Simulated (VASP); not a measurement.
Wanted: the native input for a VASP 6.6.1 run.

* Task: single point
* Functional: PBE
* Potentials or basis: VASP PAW PBE potentials, release 64 (Dy_3, H), 4f in core
* Cutoff: 500 eV
* k mesh: 10 × 10 × 8
* Occupations: gaussian, width 0.1 eV
* Spin: no spin polarisation
* Dipole correction: no
* Further INCAR settings: ALGO = Normal; EDIFF = 1e-06; NBANDS = 16

The structure of Dy2H lies in POSCAR:

```
Dy2H
1.0
    3.6159312162      0.0000000000      0.0000000000
    0.0000000000      3.6159312162      0.0000000000
    0.0000000000      0.0000000000      5.2172668020
Dy H
2 1
Direct
    0.0000000000      0.5000000000      0.7649600365
    0.5000000000      0.0000000000      0.2350399635
    0.0000000000      0.0000000000      0.0000000000
```

The cell was generated, and may not be a known phase.

The input as run:

INCAR

```
SYSTEM = Dy2H
  ALGO = Normal
  EDIFF = 1E-6
  ENCUT = 500
  GGA = PE
  GGA_COMPAT = .FALSE.
  ISIF = 2
  ISMEAR = 0
  LASPH = .TRUE.
  LCHARG = .FALSE.
  LMAXMIX = 6
  LREAL = .FALSE.
  LWAVE = .FALSE.
  NBANDS = 16
  NELM = 200
  PREC = Accurate
  SIGMA = 0.1
```

KPOINTS

```
k-points
0
G
  10 10 8
  0 0 0
```

Potentials or basis: VASP PAW PBE potentials, release 64 (Dy_3, H), 4f in core.

Launch:

```console
$ cat potpaw_PBE.64/Dy_3/POTCAR potpaw_PBE.64/H/POTCAR > POTCAR
$ mpirun -np 1 vasp_std > vasp.out
```

Results of the run:

```yaml
Pressure: 0.4 GPa
Largest_force: 0.025 eV/Å
Band_gap_on_the_k_mesh: zero (an odd number of electrons rules out a gap without spin polarisation)
```

Caveat: spin-orbit coupling is left out, which moves the levels of the heavy elements; the 4f electrons are frozen in the core, so they carry no moment and show no levels.

Wall time 57 s on 1 thread of Intel Xeon 8481C, on a shared host, peak memory 0.25 GiB.
